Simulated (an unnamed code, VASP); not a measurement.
# Si3As in VASP and in the unnamed code

```xyz
4
Lattice="3.5083 0.0000 0.0000 -1.7541 3.0382 0.0000 0.0000 0.0000 6.4641" Properties=species:S:1:pos:R:3 pbc="T T T"
Si    0.0000    2.0255    3.2321
Si    0.0000    0.0000    4.7308
Si    0.0000    0.0000    1.7333
As    0.0000    2.0255    0.0000
```

Change from the starting cell: species swapped into the Tc3N type (P-6m2, No. 187).

Alike in both runs: functional PBE; k mesh 18 × 18 × 8; occupations gaussian, width 0.1 eV; no spin polarisation.

The unnamed code relaxed the structure, and its values are those at the end. VASP's run is a single point on that final structure, the one shown.

```csv
,VASP,unnamed code
version,VASP 6.6.1,unnamed code
potentials or method,"VASP PAW PBE potentials, release 64 (Si, As)","scalar-relativistic, plane waves, PAW"
plane-wave cutoff (eV),520,420
valence electrons in the cell,17,27
```

The unnamed code gave:

- gap on the k mesh at the Fermi level (eV): none
- pressure (GPa): 0.0
- rms of the force components (eV/Å): 0.000

Task: What did VASP give for the same quantities?

Result: gap on the k mesh at the Fermi level (eV): none; pressure (GPa): 0.1; rms of the force components (eV/Å): 0.006.

A gap of «none» marks a metal or a gap that the smearing closes. With one functional, cell and mesh, what is left measures potentials, basis and numerics. VASP's potentials hold 17 valence electrons a cell and the unnamed code's 27, so a difference there can come from the potentials and not from the codes.

Time and hardware:

|  | VASP | unnamed code |
| --- | --- | --- |
| wall time | not given | 48 s |
| run on | 1 core | 1 thread |
| processor | Intel Xeon 6975P-C (Granite Rapids) | AMD EPYC 9R45 (Zen 5) |
| launch command | `mpirun -np 1 vasp_std > vasp.out` | `dft run input.yaml --threads 1 --pin off --max-ram 2560MiB --backend cpu --events-out ev --progress --plain --runs-dir out` |

Each run was timed once on a shared host, so it is rough. The unnamed code's time covers its whole relaxation, of 6 steps. The unnamed code was a development build.
